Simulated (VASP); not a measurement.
# TiNb: single point with LDA

The system is TiNb.

```
Ti Nb
1.0
     1.64100   -2.31805    0.00000
     1.64100    2.31805    0.00000
     0.00000    0.00000    4.64595
Ti Nb
1 1
Cartesian
  1.6410 0.0000 2.3230
  0.0000 0.0000 0.0000
```

* Program: VASP 6.6.1
* Task: single point
* Functional: LDA
* Potentials or basis: VASP PAW LDA potentials, release 64 (Ti_sv, Nb_sv)
* Cutoff: 500 eV
* k mesh: 6 × 6 × 4
* Occupations: gaussian, width 0.1 eV
* Spin: no spin polarisation
* Dipole correction: no
* Further INCAR settings: ALGO = Normal; EDIFF = 1e-06; NBANDS = 20

```json
{
 "Pressure": "-10.4 GPa",
 "Band gap on the k mesh": "zero (an odd number of electrons rules out a gap without spin polarisation)"
}
```

Stress tensor (GPa, compression positive):
```
-10.14   0.00   0.00
  0.00 -10.77   0.00
  0.00   0.00 -10.29
```

Levels at points of the mesh, in eV from the Fermi level:
```
           k point  band 8  band 9  band 10  band 11  band 12  band 13  band 14  band 15  band 16  band 17
(0.00, 0.00, 0.00)  -29.50   -5.94    -3.20    -1.23     0.67     0.69     0.69     1.74     2.65     2.72
(0.50, 0.00, 0.00)  -29.65   -2.59    -1.63    -1.55    -0.77    -0.44     0.20     2.41     3.01     3.05
(0.50, 0.50, 0.00)  -29.94   -3.56    -2.97    -2.57    -1.03     1.70     2.85     3.34     3.93     4.56
(0.00, 0.00, 0.50)  -29.50   -4.22    -3.80    -0.82    -0.24     0.12     0.45     2.27     2.32     2.69
(0.50, 0.00, 0.50)  -29.64   -3.34    -3.08    -1.27    -0.71     1.38     2.12     2.71     2.81     3.42
(0.50, 0.50, 0.50)  -29.99   -2.93    -2.05    -1.50    -0.80     0.81     1.15     1.67     1.93     3.95
```

Run time: 20 s on 1 thread of Intel Xeon 8481C (shared host), peak memory 0.15 GiB.

Caveat: the k points lie up to 0.39 Å⁻¹ apart, too coarse for converged energies and pressures of a metal.
